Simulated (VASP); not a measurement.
Here is a VASP 6.6.1 calculation.

Contents of POSCAR:

```
ZnO
1.0
    3.2547165158      0.0000000000      0.0000000000
   -1.6273532496      2.8186621717      0.0000000000
    0.0000000000      0.0000000000      5.2143717631
Zn O
2 2
Direct
    0.3324200000      0.6803000000      0.4958100000
    0.6714600000      0.3401200000      0.0058500000
    0.6568700000      0.3352300000      0.3892800000
    0.3302000000      0.6481400000      0.8765900000
```

File INCAR.step1:

```
SYSTEM = ZnO
PREC     = Accurate       ! precision mode
ENCUT    = 520            ! plane-wave cutoff, eV
ISMEAR   = 0              ! smearing method
SIGMA    = 0.01           ! smearing width, eV
LREAL    = .False.        ! projectors in reciprocal space
LASPH    = .True.         ! aspherical terms in the spheres
NELM     = 80             ! most SCF steps
NBANDS   = 26             ! bands
GGA      = PE             ! functional
ALGO     = Normal         ! electronic algorithm
EDIFF    = 1E-4           ! SCF threshold, eV
LWAVE    = .True.         ! write WAVECAR
LCHARG   = .False.        ! write CHGCAR
```

File INCAR.step2:

```
SYSTEM = ZnO
PREC     = Accurate       ! precision mode
ENCUT    = 520            ! plane-wave cutoff, eV
EDIFF    = 1E-6           ! SCF threshold, eV
ISMEAR   = 0              ! smearing method
SIGMA    = 0.01           ! smearing width, eV
LREAL    = .False.        ! projectors in reciprocal space
LASPH    = .True.         ! aspherical terms in the spheres
NELM     = 80             ! most SCF steps
ALGO     = Normal         ! electronic algorithm
ISIF     = 2              ! what is computed and relaxed
LWAVE    = .False.        ! write WAVECAR
LCHARG   = .False.        ! write CHGCAR
METAGGA  = R2SCAN         ! meta-GGA
LMIXTAU  = .True.       
NBANDS   = 26             ! bands
ISTART   = 1
```

File KPOINTS:

```
Automatic mesh
0
Gamma
  6 6 4
  0 0 0
```

Potentials or basis: VASP PAW PBE potentials, release 64 (Zn, O).

Launch:

```console
$ cat potpaw_PBE.64/Zn/POTCAR potpaw_PBE.64/O/POTCAR > POTCAR
$ cp INCAR.step1 INCAR
$ mpirun -np 1 vasp_std > vasp.out
$ cp INCAR.step2 INCAR
$ mpirun -np 1 vasp_std > vasp.out
```

(1) Estimate the pressure.

(2) Predict the largest force.

(3) What does it give for the band gap on the k mesh?

## Answers

(1) -0.7 GPa.

(2) 0.615 eV/Å.

(3) 1.21 eV.

Caveat: the PAW data sets were made with another functional, which shifts forces and pressure a little.

Run time: the r2SCAN single point behind this (4 atoms in its input) took 4.2 min on one MPI rank of AMD EPYC 7R13 (Zen 3). The host was shared with other jobs, which can slow a run.
